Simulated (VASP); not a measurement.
# MgS (P6_3/mmc) in VASP: a series of runs

MgS is run at these levels: HSE06; tasks: single point.

All numbers are computed with VASP 6.6.1; they aren't measurements. Logs are shortened: lines on timing, memory, paths and dates and some standing lists are left out, and cuts for length are marked.

## 1. The cell of the first run

The structure is hexagonal, space group P6_3/mmc (No. 194). The conventional cell has a = 3.645 Å, b = 3.645 Å, c = 6.147 Å, α = 90.00°, β = 90.00°, γ = 120.00°. Mg (site symmetry -3m) has 6 S at 2.61 Å and 2 Mg at 3.07 Å within 3.4 Å. S (site symmetry -6m2) has 6 Mg at 2.61 Å within 3.4 Å.

## 2. Single point, HSE06

POSCAR reads:

```
MgS
1.0
    3.6454348056      0.0000000000      0.0000000000
   -1.8227174028      3.1570391495      0.0000000000
    0.0000000000      0.0000000000      6.1473560907
Mg S
2 2
Direct
    0.0000000000      0.0000000000      0.0000000000
    0.0000000000      0.0000000000      0.5000000000
    0.3333333333      0.6666666667      0.2500000000
    0.6666666667      0.3333333333      0.7500000000
```

INCAR.step1 reads:

```
SYSTEM = MgS
  PREC = Accurate
  ENCUT = 520
  EDIFF = 1E-5
  ISMEAR = 0
  SIGMA = 0.01
  LREAL = .FALSE.
  LASPH = .TRUE.
  NELM = 80
  ALGO = Normal
  ISIF = 2
  LWAVE = .TRUE.
  GGA = PE
  NBANDS = 16
```

INCAR.step2 reads:

```
SYSTEM = MgS
  PREC = Accurate
  ENCUT = 520
  EDIFF = 1E-6
  ISMEAR = 0
  SIGMA = 0.01
  LREAL = .FALSE.
  LASPH = .TRUE.
  NELM = 80
  ALGO = Normal
  ISIF = 2
  LWAVE = .FALSE.
  LCHARG = .TRUE.
  GGA = PE
  LHFCALC = .TRUE.
  HFSCREEN = 0.2079
  PRECFOCK = Normal
  LELF = .TRUE.
  LVHAR = .TRUE.
  ISTART = 1
  NBANDS = 16
```

KPOINTS reads:

```
Automatic mesh
0
G
  6 6 4
  0 0 0
```

Potentials or basis: VASP PAW PBE potentials, release 64 (Mg, S).

Started as:

```bash
$ cat potpaw_PBE.64/Mg/POTCAR potpaw_PBE.64/S/POTCAR > POTCAR
$ cp INCAR.step1 INCAR
$ mpirun -np 1 vasp_std > vasp.out
$ cp INCAR.step2 INCAR
$ mpirun -np 1 vasp_std > vasp.out
```

OUTCAR:

```text
SYSTEM = MgS
   PREC = Accurate
   ENCUT = 520
   EDIFF = 1E-6
   ISMEAR = 0
   LREAL = .FALSE.
   LASPH = .TRUE.
   NELM = 80
   ISIF = 2
   GGA = PE
   LHFCALC = .TRUE.
   HFSCREEN = 0.2079
   PRECFOCK = Normal
   ISTART = 1

 ion  position               nearest neighbor table
   1  0.000  0.000  0.000-   3 2.61   4 2.61   4 2.61   3 2.61   4 2.61   3 2.61   2 3.07   2 3.07

   2  0.000  0.000  0.500-   3 2.61   4 2.61   4 2.61   3 2.61   4 2.61   3 2.61   1 3.07   1 3.07

   3  0.333  0.667  0.250-   1 2.61   2 2.61   1 2.61   2 2.61   1 2.61   2 2.61
   4  0.667  0.333  0.750-   1 2.61   2 2.61   1 2.61   2 2.61   1 2.61   2 2.61

  LATTYP: Found a hexagonal cell.
 ALAT       =     3.6454348056
 C/A-ratio  =     1.6863162883

  Lattice vectors:

 A1 = (   3.6454348056,   0.0000000000,   0.0000000000)
 A2 = (  -1.8227174028,   3.1570391495,   0.0000000000)
 A3 = (   0.0000000000,   0.0000000000,   6.1473560907)

Analysis of symmetry for initial positions (statically):
=====================================================================
 Subroutine PRICEL returns:
 Original cell was already a primitive cell.

 Routine SETGRP: Setting up the symmetry group for a
 hexagonal supercell.

 Subroutine GETGRP returns: Found 24 space group operations
 (whereof 12 operations were pure point group operations)
 out of a pool of 24 trial point group operations.

The static configuration has the point symmetry D_3d.
 The point group associated with its full space group is D_6h.

Analysis of symmetry for dynamics (positions and initial velocities):
=====================================================================
 Subroutine PRICEL returns:
 Original cell was already a primitive cell.

 Routine SETGRP: Setting up the symmetry group for a
 hexagonal supercell.

 Subroutine GETGRP returns: Found 24 space group operations
 (whereof 12 operations were pure point group operations)
 out of a pool of 24 trial point group operations.

The dynamic configuration has the point symmetry D_3d.
 The point group associated with its full space group is D_6h.

 Subroutine INISYM returns: Found 24 space group operations
 (whereof 12 operations are pure point group operations),
 and found     1 'primitive' translations

----------------------------------------------------------------------------------------

                                     Primitive cell

  volume of cell :      70.7486

  direct lattice vectors                    reciprocal lattice vectors
     3.645434806  0.000000000  0.000000000     0.274315700  0.158376243  0.000000000
    -1.822717403  3.157039150  0.000000000     0.000000000  0.316752486  0.000000000
     0.000000000  0.000000000  6.147356091     0.000000000  0.000000000  0.162671559

  length of vectors
     3.645434806  3.645434806  6.147356091     0.316752486  0.316752486  0.162671559

  position of ions in fractional coordinates (direct lattice)
     0.000000000  0.000000000  0.000000000
     0.000000000  0.000000000  0.500000000
     0.333333333  0.666666667  0.250000000
     0.666666667  0.333333333  0.750000000

  ion indices of the primitive-cell ions
   primitive index   ion index
                 1           1
                 2           2
                 3           3
                 4           4

----------------------------------------------------------------------------------------

 KPOINTS: Automatic mesh

Automatic generation of k-mesh.
 Grid dimensions read from file:
 generate k-points for:    6    6    4

 Generating k-lattice:

  Cartesian coordinates                     Fractional coordinates (reciprocal lattice)
     0.045719283  0.026396041  0.000000000     0.166666667  0.000000000  0.000000000
     0.000000000  0.052792081  0.000000000     0.000000000  0.166666667  0.000000000
     0.000000000  0.000000000  0.040667890     0.000000000  0.000000000  0.250000000

  Length of vectors
     0.052792081  0.052792081  0.040667890

  Shift w.r.t. Gamma in fractional coordinates (k-lattice)
     0.000000000  0.000000000  0.000000000

 Subroutine IBZKPT returns following result:
 ===========================================

 Found     21 irreducible k-points:

 Following reciprocal coordinates:
            Coordinates               Weight
  0.000000  0.000000  0.000000      1.000000
  0.166667  0.000000  0.000000      6.000000
  0.333333  0.000000  0.000000      6.000000
  0.500000  0.000000  0.000000      3.000000
  0.166667  0.166667  0.000000      6.000000
  0.333333  0.166667  0.000000     12.000000
[... 13 lines left out ...]
  0.333333  0.166667  0.500000     12.000000
  0.333333  0.333333  0.500000      2.000000
   k-points           NKPTS =     21   k-points in BZ     NKDIM =    144   number of bands    NBANDS=     16
   number of dos      NEDOS =    301   number of ions     NIONS =      4
   total plane-waves  NPLWV =  37632
   dimension x,y,z NGX =    28 NGY =   28 NGZ =   48
   dimension x,y,z NGXF=    56 NGYF=   56 NGZF=   96
   ions per type =               2   2
   NGX,Y,Z   is equivalent  to a cutoff of  12.77, 12.77, 12.98 a.u.
   NGXF,Y,Z  is equivalent  to a cutoff of  25.54, 25.54, 25.96 a.u.
 SYSTEM =  MgS
   PREC   = accura    normal or accurate (medium, high low for compatibility)
   ISTART =      1    job   : 0-new  1-cont  2-samecut
   ICHARG =      0    charge: 1-file 2-atom 10-const
   ISPIN  =      1    spin polarized calculation?
   LNONCOLLINEAR =      F non collinear calculations
   LSORBIT =      F    spin-orbit coupling
   LASPH  =      T    aspherical Exc in radial PAW
   ENCUT  =  520.0 eV  38.22 Ry    6.18 a.u.   6.78  6.78 11.43*2*pi/ulx,y,z
   NELM   =     80;   NELMIN=  2; NELMDL=  0     # of ELM steps
   EDIFF  = 0.1E-05   stopping-criterion for ELM
   LREAL  =      F    real-space projection
   EDIFFG = 0.1E-04   stopping-criterion for IOM
   NSW    =      0    number of steps for IOM
   IBRION =     -1    ionic relax: 0-MD 1-quasi-New 2-CG
   NFREE  =      0    steps in history (QN), initial steepest desc. (CG)
   ISIF   =      2    stress and relaxation
   ISYM   =      3    0-nonsym 1-usesym 2-fastsym
   POTIM  = 0.5000    time-step for ionic-motion
   TEBEG  =    0.0;   TEEND  =   0.0 temperature during run
   PSTRESS=    0.0 pullay stress
   NELECT =      16.0000    total number of electrons
   NUPDOWN=      -1.0000    fix difference up-down
   EMIN   =  10.00;   EMAX   =-10.00  energy-range for DOS
   EFERMI =   0.00;   METHOD = LEGACY
   ISMEAR =     0;   SIGMA  =   0.01  broadening in eV -4-tet -1-fermi 0-gaus
   EFERMI_NEDOS =   21; number of points for ismear=-14 and -15
   IALGO  =     38    algorithm
   IMIX   =      1    mixing-type and parameters
     AMIX     =   0.40;   BMIX     =  1.00
     AMIX_MAG =   1.60;   BMIX_MAG =  1.00
  volume/ion in A,a.u.               =      17.69       119.36
  Fermi-wavevector in a.u.,A,eV,Ry     =   0.997414  1.884840 13.535556  0.994835
  Thomas-Fermi vector in A             =   2.129569
   LORBIT       =      0    0 simple, 1 ext, 2 COOP (PROOUT), +10 PAW based schemes
   GGA     = PE    functional components
   LHFCALC =     T    Hartree Fock is set to
   PRECFOCK=normal    Normal, Fast or Accurate (Low or Medium for compatibility)
   ENCUT4O =  -1.0   cutoff for four orbital integrals eV
   NKREDX  =     1    reduce k-point grid by
   NKREDY  =     1    reduce k-point grid by
   NKREDZ  =     1    reduce k-point grid by
   AEXX    =    0.2500 exact exchange contribution
   HFSCREEN=    0.2079 screening length (either q_TF or 0.3 A-1)
   HFSCREENC=   0.2079 screening length for correlation (either q_TF or 0.3 A-1)
   ENCUTFOCK=  -1.0 apply spherical cutoff to Coloumb kernel
   IVDW    =     0    specifies the selected vdW correction
   LEPSILON=     F    determine dielectric tensor
   LRPA    =     F    only Hartree local field effects (RPA)
 non-spin polarized calculation
 Gauss-broadening in eV      SIGMA  =   0.01
  energy-cutoff  :      520.00
  volume of cell :       70.75
 maximum number of plane-waves:      1922
 NGX is ok and might be reduce to    28

 number of electron      16.0000000 magnetization

 Free energy of the ion-electron system (eV)
  ---------------------------------------------------
  ext. energy  EPLUGINS =         0.00000000
  ---------------------------------------------------
  free energy    TOTEN  =       -19.66702945 eV

  energy without entropy =      -19.66702945  energy(sigma->0) =      -19.66702945

 E-fermi :   3.1042     XC(G=0):  -8.0211

 val. band max:        3.0435203973   @ k =   0.0000   0.0000   0.0000
 cond. band min:       7.4582394787   @ k =   0.3333   0.3333   0.0000
 fundamental gap:      4.4147190814
 Fermi energy:         3.1041872473

 k-point     1 :       0.0000    0.0000    0.0000
  band No.  band energies     occupation
      1     -10.9415      2.00000
      2      -9.6218      2.00000
      3      -2.3313      2.00000
      4       2.5179      2.00000
      5       2.5179      2.00000
      6       2.8035      2.00000
[... 8 lines left out ...]
     15      12.8110      0.00000
     16      13.6368      0.00000

 k-point     2 :       0.1667    0.0000    0.0000
  band No.  band energies     occupation
      1     -10.6772      2.00000
      2      -9.4693      2.00000
      3      -1.9726      2.00000
      4       1.0908      2.00000
      5       1.7055      2.00000
      6       2.1236      2.00000
[... 8 lines left out ...]
     15      12.9643      0.00000
     16      13.0754      0.00000

 k-point     3 :       0.3333    0.0000    0.0000
  band No.  band energies     occupation
      1     -10.0115      2.00000
      2      -9.1799      2.00000
      3      -1.0124      2.00000
      4      -0.9900      2.00000
      5      -0.1114      2.00000
      6       1.5440      2.00000
[... 8 lines left out ...]
     15      13.4318      0.00000
     16      15.3983      0.00000
[... 305 lines left out ...]
 k-point    20 :       0.3333    0.1667    0.5000
  band No.  band energies     occupation
      1      -9.3206      2.00000
      2      -9.3206      2.00000
      3      -1.4839      2.00000
      4      -1.4839      2.00000
      5       0.5049      2.00000
      6       0.5049      2.00000
[... 8 lines left out ...]
     15      14.3583      0.00000
     16      14.3583      0.00000

 k-point    21 :       0.3333    0.3333    0.5000
  band No.  band energies     occupation
      1      -9.1592      2.00000
      2      -9.1592      2.00000
      3      -0.9006      2.00000
      4      -0.9006      2.00000
      5      -0.8795      2.00000
      6      -0.8795      2.00000
[... 8 lines left out ...]
     15      13.7524      0.00000
     16      13.7524      0.00000

------------------------ aborting loop because EDIFF is reached ----------------------------------------

  FORCE on cell =-STRESS in cart. coord.  units (eV):
  Direction    XX          YY          ZZ          XY          YZ          ZX
  --------------------------------------------------------------------------------------
  -------------------------------------------------------------------------------------
  Total       -0.2794534     -0.2794534     -0.3329341      0.0000000      0.0000000      0.0000000
  in kB       -6.3285221     -6.3285221     -7.5396492      0.0000000      0.0000000      0.0000000
  external PRESSURE =      -6.7322311 kB  Pullay stress =       0.0000000 kB

 VOLUME and BASIS-vectors are now :
 -----------------------------------------------------------------------------
  energy-cutoff  :      520.00
  volume of cell :       70.75
      direct lattice vectors                 reciprocal lattice vectors
     3.645434806  0.000000000  0.000000000     0.274315700  0.158376243  0.000000000
    -1.822717403  3.157039150  0.000000000     0.000000000  0.316752486  0.000000000
     0.000000000  0.000000000  6.147356091     0.000000000  0.000000000  0.162671559

 POSITION                                       TOTAL-FORCE (eV/Angst)
 -----------------------------------------------------------------------------------
      0.00000      0.00000      0.00000         0.000000      0.000000      0.000000
      0.00000      0.00000      3.07368        -0.000000      0.000000      0.000000
     -0.00000      2.10469      1.53684        -0.000000     -0.000000      0.000000
      1.82272      1.05235      4.61052         0.000000      0.000000      0.000000
 -----------------------------------------------------------------------------------
    total drift:                               -0.000002      0.000000      0.000089

  FREE ENERGIE OF THE ION-ELECTRON SYSTEM (eV)
  ---------------------------------------------------
  free  energy   TOTEN  =       -19.6670294525 eV

  energy  without entropy=      -19.6670294525  energy(sigma->0) =      -19.66702945
```

Wall time 24 min (1 thread of Intel Xeon 6975P-C (Granite Rapids), shared host); peak memory 0.32 GiB.

What came out:

* Free energy: -19.6670 eV
* Pressure: -0.7 GPa
* Band gap on the k mesh: 4.41 eV (least direct gap 4.62 eV)

Caveat: the PAW data sets were made with another functional, which shifts forces and pressure a little. A k mesh can miss the band edges.

## 3. Single point, HSE06

POSCAR is that of step 2.

INCAR.step1 reads:

```
PREC = Accurate
ENCUT = 520
EDIFF = 1E-5
ISMEAR = 0
SIGMA = 0.01
LREAL = False
LASPH = True
NELM = 80
ALGO = Normal
ISIF = 2
LWAVE = True
GGA = PE
NBANDS = 16
```

INCAR.step2 reads:

```
PREC = Accurate
ENCUT = 520
EDIFF = 1E-6
ISMEAR = 0
SIGMA = 0.01
LREAL = False
LASPH = True
NELM = 80
ALGO = Normal
ISIF = 2
LWAVE = False
LCHARG = True
GGA = PE
LHFCALC = True
HFSCREEN = 0.2079
PRECFOCK = Normal
LELF = True
LVHAR = True
ISTART = 1
NBANDS = 16
```

KPOINTS reads:

```
Automatic mesh
0
Gamma
  6 6 4
```

Potentials or basis: VASP PAW PBE potentials, release 64 (Mg, S).

Started as:

```bash
$ cat potpaw_PBE.64/Mg/POTCAR potpaw_PBE.64/S/POTCAR > POTCAR
$ cp INCAR.step1 INCAR
$ mpirun -np 1 vasp_std > vasp.out
$ cp INCAR.step2 INCAR
$ mpirun -np 1 vasp_std > vasp.out
```

It took 25 min on 1 thread of Intel Xeon 6975P-C (Granite Rapids), shared host; peak memory 0.32 GiB.

It converged, with:

* Free energy: -19.6670 eV
* Pressure: -0.7 GPa
* Band gap on the k mesh: 4.41 eV (least direct gap 4.62 eV)

Stress tensor (GPa, compression positive):
```
-0.63  0.00  0.00
 0.00 -0.63  0.00
 0.00  0.00 -0.75
```

Levels at points of the mesh, in eV from the valence-band top:
```csv
k point,band 4,band 5,band 6,band 7,band 8,band 9,band 10,band 11,band 12,band 13
"(0.00, 0.00, 0.00)",-0.53,-0.53,-0.24,0.00,0.00,4.62,5.68,7.93,9.03,9.03
"(0.50, 0.00, 0.00)",-3.94,-3.10,-1.79,-1.74,-0.67,5.03,5.44,5.98,8.10,9.39
"(0.00, 0.00, 0.50)",-3.22,-0.27,-0.27,-0.27,-0.27,5.90,5.90,8.74,8.74,8.74
"(0.50, 0.00, 0.50)",-4.94,-1.63,-1.63,-1.26,-1.26,5.02,5.02,6.33,6.33,10.23
```

Caveat: the PAW data sets were made with another functional, which shifts forces and pressure a little. A k mesh can miss the band edges.
